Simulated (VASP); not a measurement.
# PrWCl2 (P4/mmm) in VASP: further runs

Runs on PrWCl2. Level: PBE. Tasks: single point.

All numbers are computed with VASP 6.6.1; they aren't measurements. Logs are shortened: lines on timing, memory, paths and dates and some standing lists are left out, and cuts for length are marked.

## Step 1: The cell of the first run

The structure is tetragonal, space group P4/mmm (No. 123). The conventional cell has a = 4.430 Å, b = 4.430 Å, c = 5.838 Å, α = 90.00°, β = 90.00°, γ = 90.00°. Within 3.8 Å of Pr (site symmetry 4/mmm) lie 2 W at 2.92 Å and 4 Cl at 3.13 Å. W (site symmetry 4/mmm) has 2 Pr at 2.92 Å and 4 Cl at 3.13 Å within 3.8 Å. Within 3.8 Å of Cl (site symmetry 4/mmm) lie 2 Cl at 2.92 Å and 4 W at 3.13 Å. Within 3.8 Å of Cl (site symmetry 4/mmm) lie 2 Cl at 2.92 Å and 4 Pr at 3.13 Å.

The cell was built from a structure type or drawn by symmetry, and may not be a known phase.

## Step 2: Single point, PBE

INCAR reads:

```
SYSTEM = PrWCl2
PREC     = Accurate       ! precision mode
ENCUT    = 500            ! plane-wave cutoff, eV
EDIFF    = 1E-6           ! SCF threshold, eV
ISMEAR   = 0              ! smearing method
SIGMA    = 0.1            ! smearing width, eV
LREAL    = .False.        ! projectors in reciprocal space
LASPH    = .True.         ! aspherical terms in the spheres
NELM     = 200            ! most SCF steps
ALGO     = Normal         ! electronic algorithm
ISIF     = 2              ! what is computed and relaxed
LWAVE    = .False.        ! write WAVECAR
LCHARG   = .False.        ! write CHGCAR
GGA      = PE             ! functional
NBANDS   = 28             ! bands
GGA_COMPAT= .False.      
LMAXMIX  = 6              ! l up to which the mixer works
```

KPOINTS reads:

```
Automatic mesh
0
Gamma
  4 4 4
  0 0 0
```

POSCAR reads:

```
PrWCl2
1.0
    4.4298228300      0.0000000000      0.0000000000
    0.0000000000      4.4298228300      0.0000000000
    0.0000000000      0.0000000000      5.8377763200
Pr W Cl
1 1 2
Direct
    0.0000000000      0.0000000000      0.5000000000
    0.0000000000      0.0000000000      0.0000000000
    0.5000000000      0.5000000000      0.0000000000
    0.5000000000      0.5000000000      0.5000000000
```

Potentials or basis: VASP PAW PBE potentials, release 64 (Pr_3, W_sv, Cl), 4f in core.

Launch:

```
> cat potpaw_PBE.64/Pr_3/POTCAR potpaw_PBE.64/W_sv/POTCAR potpaw_PBE.64/Cl/POTCAR > POTCAR
> mpirun -np 1 vasp_std > vasp.out
```

OUTCAR:

```text
SYSTEM = PrWCl2
   PREC = Accurate
   ENCUT = 500
   EDIFF = 1E-6
   ISMEAR = 0
   LREAL = .False.
   LASPH = .True.
   NELM = 200
   ISIF = 2
   GGA = PE

 ion  position               nearest neighbor table
   1  0.000  0.000  0.500-   2 2.92   2 2.92   4 3.13   4 3.13   4 3.13   4 3.13
   2  0.000  0.000  0.000-   1 2.92   1 2.92
   3  0.500  0.500  0.000-
   4  0.500  0.500  0.500-   1 3.13   1 3.13   1 3.13   1 3.13

  LATTYP: Found a simple tetragonal cell.
 ALAT       =     4.4298228300
 C/A-ratio  =     1.3178351695

  Lattice vectors:

 A1 = (   4.4298228300,   0.0000000000,   0.0000000000)
 A2 = (   0.0000000000,   4.4298228300,   0.0000000000)
 A3 = (   0.0000000000,   0.0000000000,   5.8377763200)

Analysis of symmetry for initial positions (statically):
=====================================================================
 Subroutine PRICEL returns:
 Original cell was already a primitive cell.

 Routine SETGRP: Setting up the symmetry group for a
 simple tetragonal supercell.

 Subroutine GETGRP returns: Found 16 space group operations
 (whereof 16 operations were pure point group operations)
 out of a pool of 16 trial point group operations.

The static configuration has the point symmetry D_4h.

Analysis of symmetry for dynamics (positions and initial velocities):
=====================================================================
 Subroutine PRICEL returns:
 Original cell was already a primitive cell.

 Routine SETGRP: Setting up the symmetry group for a
 simple tetragonal supercell.

 Subroutine GETGRP returns: Found 16 space group operations
 (whereof 16 operations were pure point group operations)
 out of a pool of 16 trial point group operations.

The dynamic configuration has the point symmetry D_4h.

 Subroutine INISYM returns: Found 16 space group operations
 (whereof 16 operations are pure point group operations),
 and found     1 'primitive' translations

----------------------------------------------------------------------------------------

                                     Primitive cell

  volume of cell :     114.5566

  direct lattice vectors                    reciprocal lattice vectors
     4.429822830  0.000000000  0.000000000     0.225742662  0.000000000  0.000000000
     0.000000000  4.429822830  0.000000000     0.000000000  0.225742662  0.000000000
     0.000000000  0.000000000  5.837776320     0.000000000  0.000000000  0.171298101

  length of vectors
     4.429822830  4.429822830  5.837776320     0.225742662  0.225742662  0.171298101

  position of ions in fractional coordinates (direct lattice)
     0.000000000  0.000000000  0.500000000
     0.000000000  0.000000000  0.000000000
     0.500000000  0.500000000  0.000000000
     0.500000000  0.500000000  0.500000000

  ion indices of the primitive-cell ions
   primitive index   ion index
                 1           1
                 2           2
                 3           3
                 4           4

----------------------------------------------------------------------------------------

 KPOINTS: Automatic mesh

Automatic generation of k-mesh.
 Grid dimensions read from file:
 generate k-points for:    4    4    4

 Generating k-lattice:

  Cartesian coordinates                     Fractional coordinates (reciprocal lattice)
     0.056435666  0.000000000  0.000000000     0.250000000  0.000000000  0.000000000
     0.000000000  0.056435666  0.000000000     0.000000000  0.250000000  0.000000000
     0.000000000  0.000000000  0.042824525     0.000000000  0.000000000  0.250000000

  Length of vectors
     0.056435666  0.056435666  0.042824525

  Shift w.r.t. Gamma in fractional coordinates (k-lattice)
     0.000000000  0.000000000  0.000000000

 Subroutine IBZKPT returns following result:
 ===========================================

 Found     18 irreducible k-points:

 Following reciprocal coordinates:
            Coordinates               Weight
  0.000000  0.000000  0.000000      1.000000
  0.250000  0.000000  0.000000      4.000000
  0.500000  0.000000  0.000000      2.000000
  0.250000  0.250000  0.000000      4.000000
  0.500000  0.250000  0.000000      4.000000
  0.500000  0.500000  0.000000      1.000000
[... 10 lines left out ...]
  0.500000  0.250000  0.500000      4.000000
  0.500000  0.500000  0.500000      1.000000
   k-points           NKPTS =     18   k-points in BZ     NKDIM =     18   number of bands    NBANDS=     28
   number of dos      NEDOS =    301   number of ions     NIONS =      4
   total plane-waves  NPLWV =  49152
   dimension x,y,z NGX =    32 NGY =   32 NGZ =   48
   dimension x,y,z NGXF=    64 NGYF=   64 NGZF=   96
   ions per type =               1   1   2
   NGX,Y,Z   is equivalent  to a cutoff of  12.01, 12.01, 13.67 a.u.
   NGXF,Y,Z  is equivalent  to a cutoff of  24.02, 24.02, 27.34 a.u.
 SYSTEM =  PrWCl2
   PREC   = accura    normal or accurate (medium, high low for compatibility)
   ISTART =      0    job   : 0-new  1-cont  2-samecut
   ICHARG =      2    charge: 1-file 2-atom 10-const
   ISPIN  =      1    spin polarized calculation?
   LNONCOLLINEAR =      F non collinear calculations
   LSORBIT =      F    spin-orbit coupling
   LASPH  =      T    aspherical Exc in radial PAW
   ENCUT  =  500.0 eV  36.75 Ry    6.06 a.u.   8.08  8.08 10.64*2*pi/ulx,y,z
   NELM   =    200;   NELMIN=  2; NELMDL= -5     # of ELM steps
   EDIFF  = 0.1E-05   stopping-criterion for ELM
   LREAL  =      F    real-space projection
   EDIFFG = 0.1E-04   stopping-criterion for IOM
   NSW    =      0    number of steps for IOM
   IBRION =     -1    ionic relax: 0-MD 1-quasi-New 2-CG
   NFREE  =      0    steps in history (QN), initial steepest desc. (CG)
   ISIF   =      2    stress and relaxation
   ISYM   =      2    0-nonsym 1-usesym 2-fastsym
   POTIM  = 0.5000    time-step for ionic-motion
   TEBEG  =    0.0;   TEEND  =   0.0 temperature during run
   PSTRESS=    0.0 pullay stress
   NELECT =      39.0000    total number of electrons
   NUPDOWN=      -1.0000    fix difference up-down
   EMIN   =  10.00;   EMAX   =-10.00  energy-range for DOS
   EFERMI =   0.00;   METHOD = LEGACY
   ISMEAR =     0;   SIGMA  =   0.10  broadening in eV -4-tet -1-fermi 0-gaus
   EFERMI_NEDOS =   21; number of points for ismear=-14 and -15
   IALGO  =     38    algorithm
   IMIX   =      4    mixing-type and parameters
     AMIX     =   0.40;   BMIX     =  1.00
     AMIX_MAG =   1.60;   BMIX_MAG =  1.00
  volume/ion in A,a.u.               =      28.64       193.27
  Fermi-wavevector in a.u.,A,eV,Ry     =   1.143114  2.160173 17.778872  1.306710
  Thomas-Fermi vector in A             =   2.279810
   LORBIT       =      0    0 simple, 1 ext, 2 COOP (PROOUT), +10 PAW based schemes
   GGA     = PE    functional components
   LHFCALC =     F    Hartree Fock is set to
   AEXX    =    0.0000 exact exchange contribution
   IVDW    =     0    specifies the selected vdW correction
   LEPSILON=     F    determine dielectric tensor
   LRPA    =     F    only Hartree local field effects (RPA)
 non-spin polarized calculation
 Gauss-broadening in eV      SIGMA  =   0.10
  energy-cutoff  :      500.00
  volume of cell :      114.56
 maximum number of plane-waves:      2968
   NGX = 17   NGY = 17   NGZ = 21

 number of electron      39.0000005 magnetization

 Free energy of the ion-electron system (eV)
  ---------------------------------------------------
  ext. energy  EPLUGINS =         0.00000000
  ---------------------------------------------------
  free energy    TOTEN  =       -18.78720069 eV

  energy without entropy =      -18.75559541  energy(sigma->0) =      -18.77139805

 E-fermi :   3.8020     XC(G=0):  -9.2746

 val. band max:        3.7958828241   @ k =   0.5000   0.0000   0.5000
 cond. band min:       3.8103827195   @ k =   0.2500   0.2500   0.5000
 fundamental gap:      0.0144998954
 Fermi energy:         3.8020012974

 k-point     1 :       0.0000    0.0000    0.0000
  band No.  band energies     occupation
      1     -70.3495      2.00000
      2     -34.6841      2.00000
      3     -34.6841      2.00000
      4     -34.2138      2.00000
      5     -33.1881      2.00000
      6     -15.1631      2.00000
[... 20 lines left out ...]
     27       7.8322      0.00000
     28       8.0727      0.00000

 k-point     2 :       0.2500    0.0000    0.0000
  band No.  band energies     occupation
      1     -70.3496      2.00000
      2     -34.6856      2.00000
      3     -34.6840      2.00000
      4     -34.2137      2.00000
      5     -33.1857      2.00000
      6     -15.2814      2.00000
[... 20 lines left out ...]
     27       7.7879      0.00000
     28       7.9041      0.00000

 k-point     3 :       0.5000    0.0000    0.0000
  band No.  band energies     occupation
      1     -70.3495      2.00000
      2     -34.6871      2.00000
      3     -34.6838      2.00000
      4     -34.2136      2.00000
      5     -33.1833      2.00000
      6     -15.3901      2.00000
[... 20 lines left out ...]
     27       7.9935      0.00000
     28       8.0808      0.00000

 k-point     4 :       0.2500    0.2500    0.0000
  band No.  band energies     occupation
      1     -70.3495      2.00000
      2     -34.6855      2.00000
      3     -34.6854      2.00000
      4     -34.2136      2.00000
      5     -33.1833      2.00000
      6     -15.2726      2.00000
[... 20 lines left out ...]
     27       7.6312      0.00000
     28       8.1579      0.00000

 k-point     5 :       0.5000    0.2500    0.0000
  band No.  band energies     occupation
      1     -70.3495      2.00000
      2     -34.6869      2.00000
      3     -34.6853      2.00000
      4     -34.2135      2.00000
      5     -33.1810      2.00000
      6     -15.3282      2.00000
[... 20 lines left out ...]
     27       7.6175      0.00000
     28       8.2541      0.00000

 k-point     6 :       0.5000    0.5000    0.0000
  band No.  band energies     occupation
      1     -70.3496      2.00000
      2     -34.6867      2.00000
      3     -34.6867      2.00000
      4     -34.2134      2.00000
      5     -33.1788      2.00000
      6     -15.2622      2.00000
[... 277 lines left out ...]
      5     -33.1229      2.00000
      6     -15.3900      2.00000
[... 20 lines left out ...]
     27       8.0011      0.00000
     28       8.4885      0.00000

 k-point    16 :       0.2500    0.2500    0.5000
  band No.  band energies     occupation
      1     -70.3495      2.00000
      2     -34.6854      2.00000
      3     -34.6854      2.00000
      4     -34.2618      2.00000
      5     -33.1230      2.00000
      6     -15.2739      2.00000
[... 20 lines left out ...]
     27       5.8501      0.00000
     28       8.1240      0.00000

 k-point    17 :       0.5000    0.2500    0.5000
  band No.  band energies     occupation
      1     -70.3495      2.00000
      2     -34.6869      2.00000
      3     -34.6853      2.00000
      4     -34.2615      2.00000
      5     -33.1208      2.00000
      6     -15.3296      2.00000
[... 20 lines left out ...]
     27       6.8131      0.00000
     28       7.9740      0.00000

 k-point    18 :       0.5000    0.5000    0.5000
  band No.  band energies     occupation
      1     -70.3495      2.00000
      2     -34.6867      2.00000
      3     -34.6867      2.00000
      4     -34.2613      2.00000
      5     -33.1187      2.00000
      6     -15.2653      2.00000
[... 20 lines left out ...]
     27       7.1577      0.00000
     28       7.2744      0.00000

------------------------ aborting loop because EDIFF is reached ----------------------------------------

  FORCE on cell =-STRESS in cart. coord.  units (eV):
  Direction    XX          YY          ZZ          XY          YZ          ZX
  --------------------------------------------------------------------------------------
  -------------------------------------------------------------------------------------
  Total       -8.6337505     -8.6337505      2.1549698      0.0000000     -0.0000000     -0.0000000
  in kB     -120.7507703   -120.7507703     30.1391916      0.0000000     -0.0000000     -0.0000000
  external PRESSURE =     -70.4541163 kB  Pullay stress =       0.0000000 kB

 VOLUME and BASIS-vectors are now :
 -----------------------------------------------------------------------------
  energy-cutoff  :      500.00
  volume of cell :      114.56
      direct lattice vectors                 reciprocal lattice vectors
     4.429822830  0.000000000  0.000000000     0.225742662  0.000000000  0.000000000
     0.000000000  4.429822830  0.000000000     0.000000000  0.225742662  0.000000000
     0.000000000  0.000000000  5.837776320     0.000000000  0.000000000  0.171298101

 POSITION                                       TOTAL-FORCE (eV/Angst)
 -----------------------------------------------------------------------------------
      0.00000      0.00000      2.91889         0.000000      0.000000      0.000000
      0.00000      0.00000      0.00000         0.000000      0.000000      0.000000
      2.21491      2.21491      0.00000         0.000000      0.000000      0.000000
      2.21491      2.21491      2.91889         0.000000      0.000000      0.000000
 -----------------------------------------------------------------------------------
    total drift:                                0.000000     -0.000000     -0.000000

  FREE ENERGIE OF THE ION-ELECTRON SYSTEM (eV)
  ---------------------------------------------------
  free  energy   TOTEN  =       -18.7872006872 eV

  energy  without entropy=      -18.7555954149  energy(sigma->0) =      -18.77139805
```

Run time: 19 s. Hardware: 1 thread of Intel Xeon 6975P-C (Granite Rapids), shared host; peak memory 0.24 GiB.

Results:

```
Free energy            : -18.7872 eV
Pressure               : -7.0 GPa
Band gap on the k mesh : zero (an odd number of electrons rules out a gap without spin polarisation)
```

Stress tensor (GPa, compression positive):
```
-12.08   0.00   0.00
  0.00 -12.08   0.00
  0.00   0.00   3.01
```

Caveat: the cell stands under tension; spin-orbit coupling is left out, which moves the levels of the heavy elements; the 4f electrons are frozen in the core, so they carry no moment and show no levels; an odd number of electrons without spin polarisation forces a metal; a magnetic or distorted state may lie lower; the run has no spin polarisation. With open d or f shells a metallic result of PBE can be an artefact of self-interaction; +U or a hybrid may open a gap.

## Step 3: Single point, PBE, collinear spin

This run uses another cell than the first one, of 24.11 Å³/atom.

INCAR reads:

```
PREC = Accurate
ENCUT = 500
EDIFF = 1E-6
ISMEAR = 0
SIGMA = 0.1
LREAL = F
LASPH = T
NELM = 200
ALGO = Normal
ISIF = 2
LWAVE = F
LCHARG = T
ISPIN = 2
MAGMOM = 0.01 2 0.06 0.01
LORBIT = 11
LMAXMIX = 6
GGA = PE
LELF = T
LVHAR = T
NBANDS = 32
GGA_COMPAT = F
```

KPOINTS reads:

```
regular mesh
0
Gamma
  4 4 4
```

POSCAR reads:

```
PrWCl2
1.0
    3.8877984568      0.0000000000      0.0000000000
    0.0000000000      3.8877984568      0.0000000000
    0.0000000000      0.0000000000      6.3807495657
Pr W Cl
1 1 2
Direct
    0.0000000000      0.0000000000      0.5000000000
    0.0000000000      0.0000000000      0.0000000000
    0.5000000000      0.5000000000      0.0000000000
    0.5000000000      0.5000000000      0.5000000000
```

Potentials or basis: VASP PAW PBE potentials, release 64 (Pr_3, W_sv, Cl), 4f in core.

Launch:

```
> cat potpaw_PBE.64/Pr_3/POTCAR potpaw_PBE.64/W_sv/POTCAR potpaw_PBE.64/Cl/POTCAR > POTCAR
> mpirun -np 1 vasp_std > vasp.out
```

Run time: 56 s. Hardware: 1 thread of Intel Xeon 6975P-C (Granite Rapids), shared host; peak memory 0.26 GiB.

Results (log left out):

| Property | Result |
| --- | --- |
| Free energy | -20.3149 eV |
| Pressure | -0.2 GPa |
| Net moment | 2.61 μB per cell |
| Site moments | Pr +0.01; W +1.99; Cl +0.01 μB |
| Valence electrons inside the program's atomic spheres | Pr 8.80; W 11.76; Cl 5.02, 5.19 |

Stress tensor (GPa, compression positive):
```
-0.37  0.00  0.00
 0.00 -0.37  0.00
 0.00  0.00  0.12
```

Levels at points of the mesh, in eV from the Fermi level:
Spin up:
```csv
k point,band 19,band 20,band 21,band 22,band 23,band 24
"(0.00, 0.00, 0.00)",-1.54,-1.19,-1.15,-1.15,-1.01,1.45
"(0.50, 0.00, 0.00)",-0.82,-0.53,1.55,1.83,2.05,2.52
"(0.50, 0.50, 0.00)",-2.46,-0.37,-0.12,0.02,1.61,1.61
"(0.00, 0.00, 0.50)",-1.74,-1.18,-0.73,-0.73,-0.59,0.32
"(0.50, 0.00, 0.50)",-0.52,-0.48,-0.15,1.01,2.05,2.36
"(0.50, 0.50, 0.50)",-0.87,-0.31,-0.11,0.02,0.04,0.04
```
Spin down:
| k point | band 14 | band 15 | band 16 | band 17 | band 18 | band 19 | band 20 | band 21 | band 22 | band 23 |
| --- | --- | --- | --- | --- | --- | --- | --- | --- | --- | --- |
| (0.00, 0.00, 0.00) | -5.24 | -5.24 | -3.83 | -2.72 | -1.90 | -0.88 | 0.05 | 0.05 | 0.11 | 0.16 |
| (0.50, 0.00, 0.00) | -6.97 | -6.14 | -3.92 | -1.84 | 0.22 | 0.47 | 1.24 | 1.85 | 2.27 | 2.68 |
| (0.50, 0.50, 0.00) | -5.51 | -5.51 | -3.67 | -1.82 | -1.67 | -1.67 | 0.96 | 1.23 | 1.98 | 2.34 |
| (0.00, 0.00, 0.50) | -5.47 | -5.45 | -5.45 | -1.61 | -1.27 | -0.84 | 0.14 | 0.50 | 0.57 | 0.84 |
| (0.50, 0.00, 0.50) | -6.21 | -5.94 | -5.36 | 0.00 | 0.09 | 0.86 | 1.08 | 1.22 | 1.28 | 2.43 |
| (0.50, 0.50, 0.50) | -5.63 | -5.46 | -4.91 | -0.29 | -0.29 | 0.03 | 0.03 | 0.13 | 1.00 | 1.09 |

Caveat: the k points lie up to 0.40 Å⁻¹ apart; the magnetic or orbital state may not be the lowest; spin-orbit coupling is left out, which moves the levels of the heavy elements; the 4f electrons are frozen in the core, so they carry no moment and show no levels. With open d or f shells a metallic result of PBE can be an artefact of self-interaction; +U or a hybrid may open a gap.
